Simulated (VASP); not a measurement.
Write the native input for VASP 6.6.1 that does the following.

```
Task                    : single point
Functional              : PBE
Potentials or basis     : VASP PAW PBE potentials, release 64 (Pd, Sc_sv)
Cutoff                  : 400 eV
k mesh                  : 5 × 5 × 5, shifted
Occupations             : methfessel-paxton, width 0.1256 eV
Spin                    : no spin polarisation
Dipole correction       : no
k mesh for the DOS      : 8 × 8 × 8
Occupations for the DOS : tetrahedron
Further INCAR settings  : ALGO = Normal; EDIFF = 1e-06; NBANDS = 22
```

The system is ScPd2.

```xyz
3
Lattice="0.0008 3.2594 3.2493 3.2838 -0.0142 3.2642 3.2750 3.2654 -0.0053" Properties=species:S:1:pos:R:3 pbc="T T T"
Pd    1.6739    1.6846    1.8796
Pd    4.7116    4.8124    4.9018
Sc    3.2984    3.2077    6.3533
```

The input as run:

POSCAR

```
ScPd2
1.0
    0.0007720000      3.2593870000      3.2492750000
    3.2838430000     -0.0141680000      3.2642140000
    3.2749500000      3.2654330000     -0.0052740000
Pd Sc
2 1
Direct
    0.2924550000      0.2850740000      0.2251990000
    0.7741030000      0.7322610000      0.7042330000
    0.9674530000      0.9833600000      0.0209100000
```

INCAR.step1

```
SYSTEM = ScPd2
PREC     = Accurate       ! precision mode
ENCUT    = 400            ! plane-wave cutoff, eV
EDIFF    = 1E-6           ! SCF threshold, eV
ISMEAR   = 1              ! smearing method
SIGMA    = 0.1256         ! smearing width, eV
LREAL    = .FALSE.        ! projectors in reciprocal space
LASPH    = .TRUE.         ! aspherical terms in the spheres
NELM     = 120            ! most SCF steps
ALGO     = Normal         ! electronic algorithm
ISIF     = 2              ! what is computed and relaxed
LWAVE    = .FALSE.        ! write WAVECAR
LCHARG   = .TRUE.         ! write CHGCAR
LMAXMIX  = 4              ! l up to which the mixer works
GGA      = PE             ! functional
NBANDS   = 22             ! bands
GGA_COMPAT= .FALSE.      
NEDOS    = 2001           ! points of the DOS
LORBIT   = 11             ! projections on sites
```

KPOINTS.step1

```
Automatic mesh
0
Gamma
  5 5 5
  0.5 0.5 0.5
```

INCAR.step2

```
SYSTEM = ScPd2
PREC     = Accurate       ! precision mode
ENCUT    = 400            ! plane-wave cutoff, eV
EDIFF    = 1E-6           ! SCF threshold, eV
ISMEAR   = -5             ! smearing method
SIGMA    = 0.1256         ! smearing width, eV
LREAL    = .FALSE.        ! projectors in reciprocal space
LASPH    = .TRUE.         ! aspherical terms in the spheres
NELM     = 120            ! most SCF steps
ALGO     = Normal         ! electronic algorithm
ISIF     = 2              ! what is computed and relaxed
LWAVE    = .FALSE.        ! write WAVECAR
LCHARG   = .FALSE.        ! write CHGCAR
LMAXMIX  = 4              ! l up to which the mixer works
GGA      = PE             ! functional
LORBIT   = 10             ! projections on sites
NBANDS   = 22             ! bands
NEDOS    = 1001           ! points of the DOS
ICHARG   = 11             ! starting density
GGA_COMPAT= .FALSE.
```

KPOINTS.step2

```
regular mesh
0
G
  8 8 8
  0 0 0
```

Potentials or basis: VASP PAW PBE potentials, release 64 (Pd, Sc_sv).

Launch:

```console
$ cat potpaw_PBE.64/Pd/POTCAR potpaw_PBE.64/Sc_sv/POTCAR > POTCAR
$ cp INCAR.step1 INCAR
$ cp KPOINTS.step1 KPOINTS
$ mpirun -np 1 vasp_std > vasp.out
$ cp INCAR.step2 INCAR
$ cp KPOINTS.step2 KPOINTS
$ mpirun -np 1 vasp_std > vasp.out
```

Results of the run:

The valence electrons inside the program's atomic spheres are Pd 9.27, 9.26; Sc 9.35.

Run time: 3.7 min on 1 thread of AMD EPYC (Zen 3), on a shared host, peak memory 0.33 GiB.
